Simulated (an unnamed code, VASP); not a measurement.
**One calculation of Be3SnS, two programs**

The input INCAR:

```
ALGO = Normal
EDIFF = 1E-6
ENCUT = 600
GGA_COMPAT = False
ISIF = 2
ISMEAR = 0
LASPH = True
LCHARG = False
LREAL = False
LWAVE = False
NBANDS = 21
NELM = 120
PREC = Accurate
SIGMA = 0.05
```

File KPOINTS:

```
k-points
0
Gamma
  4 4 4
```

POSCAR

```
Be3SnS
1.0
    4.0995024161      0.0000000000      0.0000000000
    0.0000000000      4.0995024161      0.0000000000
    0.0000000000      0.0000000000      4.0995024161
Sn S Be
1 1 3
Direct
    0.0000000000      0.0000000000      0.0000000000
    0.5000000000      0.5000000000      0.5000000000
    0.5000000000      0.5000000000      0.0000000000
    0.5000000000      0.0000000000      0.5000000000
    0.0000000000      0.5000000000      0.5000000000
```

Input for the unnamed code:

```yaml
crystal:
  lattice:
    - [4.0995024161, 0.0, 0.0]
    - [0.0, 4.0995024161, 0.0]
    - [0.0, 0.0, 4.0995024161]
  atoms:
    - { symbol: Sn, position: [0.0, 0.0, 0.0] }
    - { symbol: S, position: [0.5, 0.5, 0.5] }
    - { symbol: Be, position: [0.5, 0.5, 0.0] }
    - { symbol: Be, position: [0.5, 0.0, 0.5] }
    - { symbol: Be, position: [0.0, 0.5, 0.5] }
basis:
  ecutwfc: 420
kpoints:
  mp_grid: { grid: [4, 4, 4] }
hamiltonian:
  xc: lda
scf:
  occupations: { method: gaussian, width: 0.05 }
output:
  forces: true
  stress: true
  eigenvalues: true
```

Alike in both runs: task single point; functional LDA; k mesh 4 × 4 × 4; occupations gaussian, width 0.05 eV; no spin polarisation.

|  | VASP | unnamed code |
| --- | --- | --- |
| version | VASP 6.6.1 | unnamed code |
| potentials or method | VASP PAW LDA potentials, release 64 (Sn_d, S, Be) | scalar-relativistic, plane waves, PAW |
| plane-wave cutoff (eV) | 600 | 420 |
| valence electrons in the cell | 26 | 26 |

The unnamed code gave:

| Item | Value |
| --- | --- |
| gap on the k mesh at the Fermi level (eV) | none |
| pressure (GPa) | 1.5 |

Question: Which values does VASP return?

Answer: gap on the k mesh at the Fermi level (eV): none; pressure (GPa): 1.6.

LDA's correlation is that of Perdew and Zunger in VASP and of Perdew and Wang (1992) in the unnamed code. A gap of «none» marks a metal or a gap that the smearing closes.

The k mesh is coarse, so the values compare programs but aren't converged.

Run times:

- unnamed code: 1.2 s of wall time on 1 thread (processor not recorded), started by `dft run input.yaml --threads 1 --pin off --max-ram 1228MiB --backend cpu --events-out ev --progress --plain --runs-dir out`.

Each time is that of a single run on a host shared with other jobs, which can slow it. A time includes anything else that the run computed. The unnamed code was a development build. These times show the scale of the cost.
